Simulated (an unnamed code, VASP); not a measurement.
## One calculation of SnP4, two programs

```
Sn P
1.0
     4.79945    0.00000    0.00000
     0.00000    4.79945    0.00000
     0.00000    0.00000    4.79945
Sn P
1 4
Direct
  0.50000 0.50000 0.50000
  0.20543 0.20543 0.20543
  0.79457 0.79457 0.20543
  0.79457 0.20543 0.79457
  0.20543 0.79457 0.79457
```

Alike in both runs: task relaxation of cell and atoms; functional PBE; k mesh 4 × 4 × 4; occupations gaussian, width 0.1 eV; no spin polarisation.

|  | VASP | unnamed code |
| --- | --- | --- |
| version | VASP 6.6.1 | unnamed code |
| potentials or method | VASP PAW PBE potentials, release 64 (Sn_d, P), cutoff 600 eV | scalar-relativistic, plane waves, PAW |
| valence electrons in the cell | 34 | 34 |

The unnamed code gave:

```
gap on the k mesh at the Fermi level, each at its own relaxed structure (eV) : none
relaxed volume (Å³/atom)                                                     : 25.73
relaxed length of the cell vector where the two differ most in proportion (Å)              : 5.048
```

Question: What did VASP give for the same quantities?

Answer: gap on the k mesh at the Fermi level, each at its own relaxed structure (eV): none; relaxed volume (Å³/atom): 26.16; relaxed length of the cell vector where the two differ most in proportion (Å): 5.076.

A gap of «none» marks a metal or a gap that the smearing closes.

Noted on VASP's run: the volume moved by over 15 %.

How long it took:

|  | VASP | unnamed code |
| --- | --- | --- |
| wall time | not given | 53 s |
| run on | 1 core | 1 thread |
| processor | AMD EPYC 9R45 (Zen 5) | Intel Xeon at 2.5 GHz (Skylake/Cascade Lake) |
| launch command | `mpirun -np 1 vasp_std > vasp.out` | `dft run input.yaml --threads 1 --pin off --max-ram 2560MiB --backend cpu --events-out ev --progress --plain --runs-dir out` |

Each time is that of a single run on a host shared with other jobs, which can slow it. The unnamed code's time covers its whole relaxation, of 8 steps. The unnamed code was a development build.
